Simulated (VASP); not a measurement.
Wanted: the native input for a VASP 6.6.1 run.

| Property | Result |
| --- | --- |
| Task | relaxation of volume and atoms at fixed shape |
| Functional | PBE |
| Potentials or basis | VASP PAW PBE potentials, release 64 (Rb_sv) |
| Cutoff | 500 eV |
| k mesh | 4 × 4 × 4 |
| Occupations | gaussian, width 0.05 eV |
| Spin | no spin polarisation |
| Dipole correction | no |
| Further INCAR settings | ALGO = Normal; EDIFF = 1e-07; IBRION = 2; EDIFFG = -0.03; NSW = 80; ISIF = 8 |

The structure of Rb lies in POSCAR:

```
Rb
1.0
    5.6000000000      0.0000000000      0.0000000000
    0.0000000000      5.6000000000      0.0000000000
    0.0000000000      0.0000000000      5.6000000000
Rb
2
Direct
    0.0000000000      0.0000000000      0.0000000000
    0.5000000000      0.5000000000      0.5000000000
```

The input as run:

INCAR

```
  ALGO = Normal
  EDIFF = 1E-7
  EDIFFG = -0.03
  ENCUT = 500
  GGA = PE
  GGA_COMPAT = False
  IBRION = 2
  ISIF = 8
  ISMEAR = 0
  LASPH = True
  LCHARG = False
  LREAL = False
  LWAVE = False
  NELM = 120
  NELMIN = 4
  NSW = 80
  PREC = Accurate
  SIGMA = 0.05
```

KPOINTS

```
k-points
0
Gamma
  4 4 4
```

Potentials or basis: VASP PAW PBE potentials, release 64 (Rb_sv).

The run is started by

```console
$ cat potpaw_PBE.64/Rb_sv/POTCAR > POTCAR
$ mpirun -np 1 vasp_std > vasp.out
```

Results of the run:

- Relaxed volume: 91.21 Å³/atom
- Relaxed cell: a = 5.671 Å, b = 5.671 Å, c = 5.671 Å, α = 90.00°, β = 90.00°, γ = 90.00°
- Space group after relaxing (to 0.1 Å): Im-3m (No. 229)
- Energy gained by relaxing: 1.4 meV/atom
- Ionic steps: 3
- Pressure after relaxing: 0.0 GPa
- Band gap on the k mesh: zero (bands 9 and 10 overlap by 1.90 eV)

Wall time 64 s on 1 thread of Intel(R) Xeon(R) Processor (Emerald Rapids), on a shared host, peak memory 0.25 GiB.
